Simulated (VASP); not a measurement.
# PtSe2 (Fm-3m) in VASP: single point with r2SCAN+rVV10

Aim: the single point of PtSe2 with r2SCAN+rVV10.

Everything below comes from runs of VASP 6.6.1. Logs are shortened: lines on timing, memory, paths and dates and some standing lists are left out, and cuts for length are marked.

### 1 The cell of the first run

Symmetry: Fm-3m, No. 225, cubic system. Conventional cell: a = 6.237 Å, b = 6.237 Å, c = 6.237 Å, α = 90.00°, β = 90.00°, γ = 90.00°. Pt (site symmetry m-3m) has 8 Se at 2.70 Å within 3.6 Å. Within 3.6 Å of Se (site symmetry -43m) lie 4 Pt at 2.70 Å and 6 Se at 3.12 Å.

### 2 Single point, r2SCAN+rVV10

Input file POSCAR:

```
PtSe2
1.0
    0.0000000000      3.1184896075      3.1184896075
    3.1184896075      0.0000000000      3.1184896075
    3.1184896075      3.1184896075      0.0000000000
Pt Se
1 2
Direct
    0.0000000000      0.0000000000      0.0000000000
    0.2500000000      0.2500000000      0.2500000000
    0.7500000000      0.7500000000      0.7500000000
```

Input file INCAR.step1:

```
PREC = Accurate
ENCUT = 550
ISMEAR = -1
SIGMA = 0.03
LREAL = False
LASPH = True
NELM = 120
NBANDS = 18
GGA = PE
ALGO = Normal
EDIFF = 1E-5
LWAVE = True
LCHARG = False
GGA_COMPAT = False
```

Input file INCAR.step2:

```
PREC = Accurate
ENCUT = 550
EDIFF = 1E-6
ISMEAR = -1
SIGMA = 0.03
LREAL = False
LASPH = True
NELM = 120
ALGO = Normal
ISIF = 2
LWAVE = False
LCHARG = False
METAGGA = R2SCAN
LMIXTAU = True
LUSE_VDW = True
IVDW_NL = 2
BPARAM = 11.95
CPARAM = 0.0093
NBANDS = 18
ISTART = 1
GGA_COMPAT = False
```

Input file KPOINTS:

```
Automatic mesh
0
Gamma
  8 8 8
```

Potentials or basis: VASP PAW PBE potentials, release 64 (Pt, Se).

Launch:

```
$ cat potpaw_PBE.64/Pt/POTCAR potpaw_PBE.64/Se/POTCAR > POTCAR
$ cp INCAR.step1 INCAR
$ mpirun -np 1 vasp_std > vasp.out
$ cp INCAR.step2 INCAR
$ mpirun -np 1 vasp_std > vasp.out
```

OUTCAR:

```text
PREC = Accurate
   ENCUT = 550
   EDIFF = 1E-6
   ISMEAR = -1
   LREAL = False
   LASPH = True
   NELM = 120
   ISIF = 2
   METAGGA = R2SCAN
   IVDW_NL = 2
   BPARAM = 11.95
   ISTART = 1

 ion  position               nearest neighbor table
   1  0.000  0.000  0.000-   3 2.70   3 2.70   3 2.70   2 2.70   3 2.70   2 2.70   2 2.70   2 2.70

   2  0.250  0.250  0.250-   1 2.70   1 2.70   1 2.70   1 2.70
   3  0.750  0.750  0.750-   1 2.70   1 2.70   1 2.70   1 2.70

  LATTYP: Found a face centered cubic cell.
 ALAT       =     6.2369792150

  Lattice vectors:

 A1 = (   0.0000000000,   3.1184896075,   3.1184896075)
 A2 = (   3.1184896075,   0.0000000000,   3.1184896075)
 A3 = (   3.1184896075,   3.1184896075,   0.0000000000)

Analysis of symmetry for initial positions (statically):
=====================================================================
 Subroutine PRICEL returns:
 Original cell was already a primitive cell.

 Routine SETGRP: Setting up the symmetry group for a
 face centered cubic supercell.

 Subroutine GETGRP returns: Found 48 space group operations
 (whereof 48 operations were pure point group operations)
 out of a pool of 48 trial point group operations.

The static configuration has the point symmetry O_h .

Analysis of symmetry for dynamics (positions and initial velocities):
=====================================================================
 Subroutine PRICEL returns:
 Original cell was already a primitive cell.

 Routine SETGRP: Setting up the symmetry group for a
 face centered cubic supercell.

 Subroutine GETGRP returns: Found 48 space group operations
 (whereof 48 operations were pure point group operations)
 out of a pool of 48 trial point group operations.

The dynamic configuration has the point symmetry O_h .

 Subroutine INISYM returns: Found 48 space group operations
 (whereof 48 operations are pure point group operations),
 and found     1 'primitive' translations

----------------------------------------------------------------------------------------

                                     Primitive cell

  volume of cell :      60.6545

  direct lattice vectors                    reciprocal lattice vectors
     0.000000000  3.118489607  3.118489607    -0.160334028  0.160334028  0.160334028
     3.118489607  0.000000000  3.118489607     0.160334028 -0.160334028  0.160334028
     3.118489607  3.118489607  0.000000000     0.160334028  0.160334028 -0.160334028

  length of vectors
     4.410210297  4.410210297  4.410210297     0.277706683  0.277706683  0.277706683

  position of ions in fractional coordinates (direct lattice)
     0.000000000  0.000000000  0.000000000
     0.250000000  0.250000000  0.250000000
     0.750000000  0.750000000  0.750000000

  ion indices of the primitive-cell ions
   primitive index   ion index
                 1           1
                 2           2
                 3           3

----------------------------------------------------------------------------------------

 KPOINTS: Automatic mesh

Automatic generation of k-mesh.
 Grid dimensions read from file:
 generate k-points for:    8    8    8

 Generating k-lattice:

  Cartesian coordinates                     Fractional coordinates (reciprocal lattice)
    -0.020041753  0.020041753  0.020041753     0.125000000  0.000000000  0.000000000
     0.020041753 -0.020041753  0.020041753     0.000000000  0.125000000  0.000000000
     0.020041753  0.020041753 -0.020041753     0.000000000  0.000000000  0.125000000

  Length of vectors
     0.034713335  0.034713335  0.034713335

  Shift w.r.t. Gamma in fractional coordinates (k-lattice)
     0.000000000  0.000000000  0.000000000

 Subroutine IBZKPT returns following result:
 ===========================================

 Found     29 irreducible k-points:

 Following reciprocal coordinates:
            Coordinates               Weight
  0.000000  0.000000  0.000000      1.000000
  0.125000  0.000000  0.000000      8.000000
  0.250000  0.000000  0.000000      8.000000
  0.375000  0.000000  0.000000      8.000000
  0.500000  0.000000  0.000000      4.000000
  0.125000  0.125000  0.000000      6.000000
[... 16 lines left out ...]
  0.500000  0.250000  0.125000     48.000000
 -0.375000  0.250000  0.125000     24.000000
 [... further k-points ...]
   k-points           NKPTS =     29   k-points in BZ     NKDIM =     29   number of bands    NBANDS=     18
   number of dos      NEDOS =    301   number of ions     NIONS =      3
   total plane-waves  NPLWV =  46656
   dimension x,y,z NGX =    36 NGY =   36 NGZ =   36
   dimension x,y,z NGXF=    72 NGYF=   72 NGZF=   72
   ions per type =               1   2
   NGX,Y,Z   is equivalent  to a cutoff of  13.57, 13.57, 13.57 a.u.
   NGXF,Y,Z  is equivalent  to a cutoff of  27.14, 27.14, 27.14 a.u.
 SYSTEM =  unknown system
   PREC   = accura    normal or accurate (medium, high low for compatibility)
   ISTART =      1    job   : 0-new  1-cont  2-samecut
   ICHARG =      0    charge: 1-file 2-atom 10-const
   ISPIN  =      1    spin polarized calculation?
   LNONCOLLINEAR =      F non collinear calculations
   LSORBIT =      F    spin-orbit coupling
   LASPH  =      T    aspherical Exc in radial PAW
   ENCUT  =  550.0 eV  40.42 Ry    6.36 a.u.   8.43  8.43  8.43*2*pi/ulx,y,z
   NELM   =    120;   NELMIN=  2; NELMDL=  0     # of ELM steps
   EDIFF  = 0.1E-05   stopping-criterion for ELM
   LREAL  =      F    real-space projection
   EDIFFG = 0.1E-04   stopping-criterion for IOM
   NSW    =      0    number of steps for IOM
   IBRION =     -1    ionic relax: 0-MD 1-quasi-New 2-CG
   NFREE  =      0    steps in history (QN), initial steepest desc. (CG)
   ISIF   =      2    stress and relaxation
   ISYM   =      2    0-nonsym 1-usesym 2-fastsym
   POTIM  = 0.5000    time-step for ionic-motion
   TEBEG  =    0.0;   TEEND  =   0.0 temperature during run
   PSTRESS=    0.0 pullay stress
   NELECT =      22.0000    total number of electrons
   NUPDOWN=      -1.0000    fix difference up-down
   EMIN   =  10.00;   EMAX   =-10.00  energy-range for DOS
   EFERMI =   0.00;   METHOD = LEGACY
   ISMEAR =    -1;   SIGMA  =   0.03  broadening in eV -4-tet -1-fermi 0-gaus
   EFERMI_NEDOS =   21; number of points for ismear=-14 and -15
   IALGO  =     38    algorithm
   IMIX   =      4    mixing-type and parameters
     AMIX     =   0.40;   BMIX     =  1.00
     AMIX_MAG =   1.60;   BMIX_MAG =  1.00
  volume/ion in A,a.u.               =      20.22       136.44
  Fermi-wavevector in a.u.,A,eV,Ry     =   1.167512  2.206278 18.545894  1.363085
  Thomas-Fermi vector in A             =   2.304011
   LORBIT       =      0    0 simple, 1 ext, 2 COOP (PROOUT), +10 PAW based schemes
   METAGGA = R2SCAN    functional components
   LHFCALC =     F    Hartree Fock is set to
   AEXX    =    0.0000 exact exchange contribution
   IVDW_NL    =     2    kernel type
   BPARAM     =11.9500
   IVDW    =     0    specifies the selected vdW correction
   LEPSILON=     F    determine dielectric tensor
   LRPA    =     F    only Hartree local field effects (RPA)
 non-spin polarized calculation
  energy-cutoff  :      550.00
  volume of cell :       60.65
 maximum number of plane-waves:      1807
 NGX is ok and might be reduce to    36

 number of electron      22.0000001 magnetization

 Free energy of the ion-electron system (eV)
  ---------------------------------------------------
  ext. energy  EPLUGINS =         0.00000000
  ---------------------------------------------------
  free energy    TOTEN  =       -79.20498699 eV

  energy without entropy =      -79.18755686  energy(sigma->0) =      -79.19627193

 E-fermi :   6.9829     XC(G=0): -11.4491

 val. band max:        6.9697789908   @ k =  -0.1250   0.1250   0.0000
 cond. band min:       6.9909867262   @ k =   0.2500   0.0000   0.0000
 fundamental gap:      0.0212077355
 Fermi energy:         6.9829014435

 k-point     1 :       0.0000    0.0000    0.0000
  band No.  band energies     occupation
      1     -10.0559      2.00000
      2      -5.8119      2.00000
      3      -0.3256      2.00000
      4      -0.3256      2.00000
      5      -0.3256      2.00000
      6       2.7418      2.00000
[... 10 lines left out ...]
     17      10.3660      0.00000
     18      14.3605      0.00000

 k-point     2 :       0.1250    0.0000    0.0000
  band No.  band energies     occupation
      1      -9.9155      2.00000
      2      -6.0780      2.00000
      3      -0.2300      2.00000
      4      -0.2300      2.00000
      5       0.1041      2.00000
      6       2.6358      2.00000
[... 10 lines left out ...]
     17      11.2191      0.00000
     18      15.3136      0.00000

 k-point     3 :       0.2500    0.0000    0.0000
  band No.  band energies     occupation
      1      -9.5151      2.00000
      2      -6.6894      2.00000
      3       0.0202      2.00000
      4       0.0202      2.00000
      5       1.1329      2.00000
      6       2.4562      2.00000
[... 10 lines left out ...]
     17      13.0534      0.00000
     18      16.3969      0.00000

 k-point     4 :       0.3750    0.0000    0.0000
  band No.  band energies     occupation
      1      -8.9202      2.00000
      2      -7.4051      2.00000
      3       0.2978      2.00000
      4       0.2978      2.00000
      5       1.4203      2.00000
      6       2.3040      2.00000
[... 375 lines left out ...]
      4       0.2838      2.00000
      5       0.7702      2.00000
      6       2.1524      2.00000
[... 10 lines left out ...]
     17      14.3816      0.00000
     18      15.7024      0.00000

 k-point    23 :       0.5000    0.2500    0.1250
  band No.  band energies     occupation
      1      -8.6677      2.00000
      2      -7.4917      2.00000
      3      -0.1594      2.00000
      4       0.0168      2.00000
      5       0.6911      2.00000
      6       1.9406      2.00000
[... 10 lines left out ...]
     17      15.3193      0.00000
     18      16.0232      0.00000

 k-point    24 :      -0.3750    0.2500    0.1250
  band No.  band energies     occupation
      1      -8.1677      2.00000
      2      -7.9672      2.00000
      3      -0.3754      2.00000
      4      -0.0968      2.00000
      5       0.8494      2.00000
      6       1.9898      2.00000
[... 10 lines left out ...]
     17      15.4824      0.00000
     18      16.4579      0.00000

 [... further k-points ...]

------------------------ aborting loop because EDIFF is reached ----------------------------------------

  FORCE on cell =-STRESS in cart. coord.  units (eV):
  Direction    XX          YY          ZZ          XY          YZ          ZX
  --------------------------------------------------------------------------------------
  -------------------------------------------------------------------------------------
  Total        0.1030213      0.1030213      0.1030213      0.0000000      0.0000000      0.0000000
  in kB        2.7212880      2.7212880      2.7212880      0.0000000      0.0000000      0.0000000
  external PRESSURE =       2.7212880 kB  Pullay stress =       0.0000000 kB

 VOLUME and BASIS-vectors are now :
 -----------------------------------------------------------------------------
  energy-cutoff  :      550.00
  volume of cell :       60.65
      direct lattice vectors                 reciprocal lattice vectors
     0.000000000  3.118489607  3.118489607    -0.160334028  0.160334028  0.160334028
     3.118489607  0.000000000  3.118489607     0.160334028 -0.160334028  0.160334028
     3.118489607  3.118489607  0.000000000     0.160334028  0.160334028 -0.160334028

 POSITION                                       TOTAL-FORCE (eV/Angst)
 -----------------------------------------------------------------------------------
      0.00000      0.00000      0.00000         0.000000      0.000000      0.000000
      1.55924      1.55924      1.55924        -0.000000      0.000000     -0.000000
      4.67773      4.67773      4.67773         0.000000     -0.000000      0.000000
 -----------------------------------------------------------------------------------
    total drift:                               -0.000000      0.000000      0.000000

  FREE ENERGIE OF THE ION-ELECTRON SYSTEM (eV)
  ---------------------------------------------------
  free  energy   TOTEN  =       -79.2049869908 eV

  energy  without entropy=      -79.1875568629  energy(sigma->0) =      -79.19627193
```

Run time: 4.6 min. Hardware: 1 thread of Intel Xeon 8481C, shared host; peak memory 0.4 GiB.

What came out:

* Free energy: -79.2050 eV
* Pressure: 0.3 GPa
* Band gap on the k mesh: zero (bands 11 and 12 overlap by 0.45 eV)

Caveat: the structure was generated, so it needn't be the stable form of PtSe2; the PAW data sets were made with another functional, which shifts forces and pressure a little; spin-orbit coupling is left out, which moves the levels of the heavy elements.

The gap in the log of VASP goes by the Fermi energy; the results here count the filled bands.